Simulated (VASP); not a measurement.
# FrCl (F-43m) in VASP: a series of runs, part 2 of 2

VASP 6.6.1. The steps go on from the part before.

## 3. Single point, PBEsol

This run uses another cell than the first one, of 59.61 Å³/atom.

Input file INCAR:

```
PREC = Accurate
ENCUT = 520
EDIFF = 1E-6
ISMEAR = 0
SIGMA = 0.05
LREAL = False
LASPH = True
NELM = 80
ALGO = Normal
ISIF = 2
LWAVE = False
LCHARG = False
GGA = PS
NBANDS = 15
```

Input file KPOINTS:

```
Automatic mesh
0
Gamma
  6 6 6
```

Input file POSCAR:

```
FrCl
1.0
    0.0000000000      3.9064706006      3.9064706006
    3.9064706006      0.0000000000      3.9064706006
    3.9064706006      3.9064706006      0.0000000000
Fr Cl
1 1
Direct
    0.0000000000      0.0000000000      0.0000000000
    0.2500000000      0.2500000000      0.2500000000
```

Potentials or basis: VASP PAW PBE potentials, release 64 (Fr_sv, Cl).

Started as:

```
$ cat potpaw_PBE.64/Fr_sv/POTCAR potpaw_PBE.64/Cl/POTCAR > POTCAR
$ mpirun -np 1 vasp_std > vasp.out
```

OUTCAR:

```text
PREC = Accurate
   ENCUT = 520
   EDIFF = 1E-6
   ISMEAR = 0
   LREAL = False
   LASPH = True
   NELM = 80
   ISIF = 2
   GGA = PS

 ion  position               nearest neighbor table
   1  0.000  0.000  0.000-
   2  0.250  0.250  0.250-

  LATTYP: Found a face centered cubic cell.
 ALAT       =     7.8129412012

  Lattice vectors:

 A1 = (   0.0000000000,   3.9064706006,   3.9064706006)
 A2 = (   3.9064706006,   0.0000000000,   3.9064706006)
 A3 = (   3.9064706006,   3.9064706006,   0.0000000000)

Analysis of symmetry for initial positions (statically):
=====================================================================
 Subroutine PRICEL returns:
 Original cell was already a primitive cell.

 Routine SETGRP: Setting up the symmetry group for a
 face centered cubic supercell.

 Subroutine GETGRP returns: Found 24 space group operations
 (whereof 24 operations were pure point group operations)
 out of a pool of 48 trial point group operations.

The static configuration has the point symmetry T_d .

Analysis of symmetry for dynamics (positions and initial velocities):
=====================================================================
 Subroutine PRICEL returns:
 Original cell was already a primitive cell.

 Routine SETGRP: Setting up the symmetry group for a
 face centered cubic supercell.

 Subroutine GETGRP returns: Found 24 space group operations
 (whereof 24 operations were pure point group operations)
 out of a pool of 48 trial point group operations.

The dynamic configuration has the point symmetry T_d .

 Subroutine INISYM returns: Found 24 space group operations
 (whereof 24 operations are pure point group operations),
 and found     1 'primitive' translations

----------------------------------------------------------------------------------------

                                     Primitive cell
[... 109 lines left out ...]
   AEXX    =    0.0000 exact exchange contribution
   IVDW    =     0    specifies the selected vdW correction
   LEPSILON=     F    determine dielectric tensor
   LRPA    =     F    only Hartree local field effects (RPA)
 non-spin polarized calculation
 Gauss-broadening in eV      SIGMA  =   0.05
  energy-cutoff  :      520.00
  volume of cell :      119.23
 maximum number of plane-waves:      3250
 NGX is ok and might be reduce to    42
   NGX = 21   NGY = 21   NGZ = 21

 number of electron      15.9999999 magnetization

 Free energy of the ion-electron system (eV)
  ---------------------------------------------------
  ext. energy  EPLUGINS =         0.00000000
  ---------------------------------------------------
  free energy    TOTEN  =        -6.41657679 eV

  energy without entropy =       -6.41657679  energy(sigma->0) =       -6.41657679

 E-fermi :  -2.1177     XC(G=0):  -6.0685

 val. band max:       -2.3724210654   @ k =   0.5000   0.5000   0.0000
 cond. band min:       1.6804886170   @ k =   0.0000   0.0000   0.0000
 fundamental gap:      4.0529096824
 Fermi energy:        -2.1177410699

 k-point     1 :       0.0000    0.0000    0.0000
  band No.  band energies     occupation
      1     -23.5134      2.00000
      2     -14.2617      2.00000
      3      -7.2960      2.00000
      4      -7.2960      2.00000
      5      -7.2960      2.00000
      6      -2.7172      2.00000
      7      -2.7172      2.00000
      8      -2.7172      2.00000
      9       1.6805      0.00000
     10       5.5134      0.00000
     11       5.5134      0.00000
     12       6.2029      0.00000
     13       6.2029      0.00000
     14       6.2029      0.00000
[... 257 lines left out ...]
      2     -14.3220      2.00000
      3      -7.4943      2.00000
      4      -7.4544      2.00000
      5      -7.1982      2.00000
      6      -2.8540      2.00000
      7      -2.4370      2.00000
      8      -2.3759      2.00000
      9       3.7422      0.00000
     10       3.9185      0.00000
     11       5.8082      0.00000
     12       6.3168      0.00000
     13       6.4555      0.00000
     14       6.8067      0.00000
     15       7.5191      0.00000

------------------------ aborting loop because EDIFF is reached ----------------------------------------

  FORCE on cell =-STRESS in cart. coord.  units (eV):
  Direction    XX          YY          ZZ          XY          YZ          ZX
  --------------------------------------------------------------------------------------
  -------------------------------------------------------------------------------------
  Total       -0.0036226     -0.0036226     -0.0036226      0.0000000      0.0000000      0.0000000
  in kB       -0.0486798     -0.0486798     -0.0486798      0.0000000      0.0000000      0.0000000
  external PRESSURE =      -0.0486798 kB  Pullay stress =       0.0000000 kB

 VOLUME and BASIS-vectors are now :
 -----------------------------------------------------------------------------
  energy-cutoff  :      520.00
  volume of cell :      119.23
      direct lattice vectors                 reciprocal lattice vectors
     0.000000000  3.906470601  3.906470601    -0.127992772  0.127992772  0.127992772
     3.906470601  0.000000000  3.906470601     0.127992772 -0.127992772  0.127992772
     3.906470601  3.906470601  0.000000000     0.127992772  0.127992772 -0.127992772

 POSITION                                       TOTAL-FORCE (eV/Angst)
 -----------------------------------------------------------------------------------
      0.00000      0.00000      0.00000        -0.000000     -0.000000     -0.000000
      1.95324      1.95324      1.95324         0.000000      0.000000      0.000000
 -----------------------------------------------------------------------------------
    total drift:                               -0.000000     -0.000000     -0.000000

  FREE ENERGIE OF THE ION-ELECTRON SYSTEM (eV)
  ---------------------------------------------------
  free  energy   TOTEN  =        -6.4165767945 eV

  energy  without entropy=       -6.4165767945  energy(sigma->0) =       -6.41657679
```

Wall time 58 s (1 thread of Intel Xeon Platinum 8375C at 2.90GHz (Ice Lake), shared host); peak memory 0.27 GiB.

Results:

* Free energy: -6.4166 eV
* Pressure: 0.0 GPa
* Band gap on the k mesh: 4.05 eV (least direct gap 4.40 eV)

Levels at points of the mesh, in eV from the valence-band top:
| k point | band 6 | band 7 | band 8 | band 9 | band 10 | band 11 |
| --- | --- | --- | --- | --- | --- | --- |
| (0.00, 0.00, 0.00) | -0.34 | -0.34 | -0.34 | 4.05 | 7.89 | 7.89 |
| (0.50, 0.00, 0.00) | -0.27 | -0.20 | -0.20 | 5.94 | 6.82 | 7.55 |
| (0.50, 0.50, 0.00) | -0.55 | 0.00 | 0.00 | 6.10 | 6.23 | 8.67 |

Caveat: the PAW data sets were made with another functional, which shifts forces and pressure a little; spin-orbit coupling is left out, which moves the levels of the heavy elements.

## 4. Single point, PBEsol (58.42 Å³/atom)

This run uses another cell than the first one, of 58.42 Å³/atom.

Input file INCAR:

```
SYSTEM = FrCl
PREC = Accurate
ENCUT = 520
EDIFF = 1E-6
ISMEAR = 0
SIGMA = 0.05
LREAL = .FALSE.
LASPH = .TRUE.
NELM = 80
ALGO = Fast
ISIF = 2
LWAVE = .FALSE.
LCHARG = .FALSE.
GGA = PS
NBANDS = 15
```

Input file KPOINTS:

```
regular mesh
0
G
  6 6 6
  0 0 0
```

Input file POSCAR:

```
FrCl
1.0
    0.0000000000      3.8802518871      3.8802518871
    3.8802518871      0.0000000000      3.8802518871
    3.8802518871      3.8802518871      0.0000000000
Fr Cl
1 1
Direct
    0.0000000000      0.0000000000      0.0000000000
    0.2500000000      0.2500000000      0.2500000000
```

Potentials or basis: VASP PAW PBE potentials, release 64 (Fr_sv, Cl).

Started as:

```
$ cat potpaw_PBE.64/Fr_sv/POTCAR potpaw_PBE.64/Cl/POTCAR > POTCAR
$ mpirun -np 1 vasp_std > vasp.out
```

OUTCAR:

```text
SYSTEM = FrCl
   PREC = Accurate
   ENCUT = 520
   EDIFF = 1E-6
   ISMEAR = 0
   LREAL = .FALSE.
   LASPH = .TRUE.
   NELM = 80
   ISIF = 2
   GGA = PS

 ion  position               nearest neighbor table
   1  0.000  0.000  0.000-
   2  0.250  0.250  0.250-

  LATTYP: Found a face centered cubic cell.
 ALAT       =     7.7605037742

  Lattice vectors:

 A1 = (   0.0000000000,   3.8802518871,   3.8802518871)
 A2 = (   3.8802518871,   0.0000000000,   3.8802518871)
 A3 = (   3.8802518871,   3.8802518871,   0.0000000000)

Analysis of symmetry for initial positions (statically):
=====================================================================
 Subroutine PRICEL returns:
 Original cell was already a primitive cell.

 Routine SETGRP: Setting up the symmetry group for a
 face centered cubic supercell.

 Subroutine GETGRP returns: Found 24 space group operations
 (whereof 24 operations were pure point group operations)
 out of a pool of 48 trial point group operations.

The static configuration has the point symmetry T_d .

Analysis of symmetry for dynamics (positions and initial velocities):
[... 163 lines left out ...]
      3      -7.1971      2.00000
      4      -7.1971      2.00000
      5      -7.1971      2.00000
      6      -2.6764      2.00000
      7      -2.6764      2.00000
      8      -2.6764      2.00000
      9       1.7612      0.00000
     10       5.6059      0.00000
     11       5.6059      0.00000
     12       6.3216      0.00000
     13       6.3216      0.00000
     14       6.3216      0.00000
[... 257 lines left out ...]
      2     -14.2882      2.00000
      3      -7.4115      2.00000
      4      -7.3692      2.00000
      5      -7.0893      2.00000
      6      -2.8168      2.00000
      7      -2.3734      2.00000
      8      -2.3103      2.00000
      9       3.8218      0.00000
     10       3.9929      0.00000
     11       5.9453      0.00000
     12       6.4462      0.00000
     13       6.6058      0.00000
     14       6.9553      0.00000
     15       7.6707      0.00000

------------------------ aborting loop because EDIFF is reached ----------------------------------------

  FORCE on cell =-STRESS in cart. coord.  units (eV):
  Direction    XX          YY          ZZ          XY          YZ          ZX
  --------------------------------------------------------------------------------------
  -------------------------------------------------------------------------------------
  Total        0.1531458      0.1531458      0.1531458      0.0000000      0.0000000      0.0000000
  in kB        2.0999353      2.0999353      2.0999353      0.0000000      0.0000000      0.0000000
  external PRESSURE =       2.0999353 kB  Pullay stress =       0.0000000 kB

 VOLUME and BASIS-vectors are now :
 -----------------------------------------------------------------------------
  energy-cutoff  :      520.00
  volume of cell :      116.84
      direct lattice vectors                 reciprocal lattice vectors
     0.000000000  3.880251887  3.880251887    -0.128857614  0.128857614  0.128857614
     3.880251887  0.000000000  3.880251887     0.128857614 -0.128857614  0.128857614
     3.880251887  3.880251887  0.000000000     0.128857614  0.128857614 -0.128857614

 POSITION                                       TOTAL-FORCE (eV/Angst)
 -----------------------------------------------------------------------------------
      0.00000      0.00000      0.00000         0.000000      0.000000     -0.000000
      1.94013      1.94013      1.94013        -0.000000     -0.000000      0.000000
 -----------------------------------------------------------------------------------
    total drift:                               -0.000000     -0.000000     -0.000000

  FREE ENERGIE OF THE ION-ELECTRON SYSTEM (eV)
  ---------------------------------------------------
  free  energy   TOTEN  =        -6.4149254697 eV

  energy  without entropy=       -6.4149254697  energy(sigma->0) =       -6.41492547
```

stdout:

```text
POSCAR found type information on POSCAR FrCl
 POSCAR found :  2 types and       2 ions
 scaLAPACK will be used
 -----------------------------------------------------------------------------
|                                                                             |
|                                                                             |
|     You enforced a specific xc type in the INCAR file but a different       |
|     I HOPE YOU KNOW WHAT YOU ARE DOING!                                     |
|                                                                             |
 -----------------------------------------------------------------------------

 LDA part: xc-table for (Slater+PW92), standard interpolation
 POSCAR, INCAR and KPOINTS ok, starting setup
 FFT: planning ... GRIDC
 FFT: planning ... GRID_SOFT
 FFT: planning ... GRID
 WAVECAR not read
 entering main loop
```

Wall time 59 s (1 thread of Intel Xeon Platinum 8375C at 2.90GHz (Ice Lake), shared host); peak memory 0.28 GiB.

What came out:

| Property | Result |
| --- | --- |
| Free energy | -6.4149 eV |
| Pressure | 0.2 GPa |
| Band gap on the k mesh | 4.07 eV (least direct gap 4.44 eV) |

Caveat: the PAW data sets were made with another functional, which shifts forces and pressure a little; spin-orbit coupling is left out, which moves the levels of the heavy elements. A k mesh can miss the band edges.

## 5. Summary

```tsv
cell	k mesh	gap on the mesh (eV)	pressure (GPa)
a = 6.017 Å, angles 60.0°, 2 atoms	4 × 4 × 4	3.80	-1.2
a = 5.525 Å, angles 60.0°, 2 atoms	6 × 6 × 6	4.05	0.0
a = 5.488 Å, angles 60.0°, 2 atoms	6 × 6 × 6	4.07	0.2
```

Alike in all rows: task single point; level PBEsol; potentials or basis VASP PAW PBE potentials, release 64 (Fr_sv, Cl); no spin polarisation; cutoff (eV) 520; smearing gaussian 0.05 eV.

Caveats: the PAW data sets were made with another functional, which shifts forces and pressure a little; spin-orbit coupling is left out, which moves the levels of the heavy elements.

Total energies depend on the potentials used, so only differences within one code and one set of settings carry meaning.
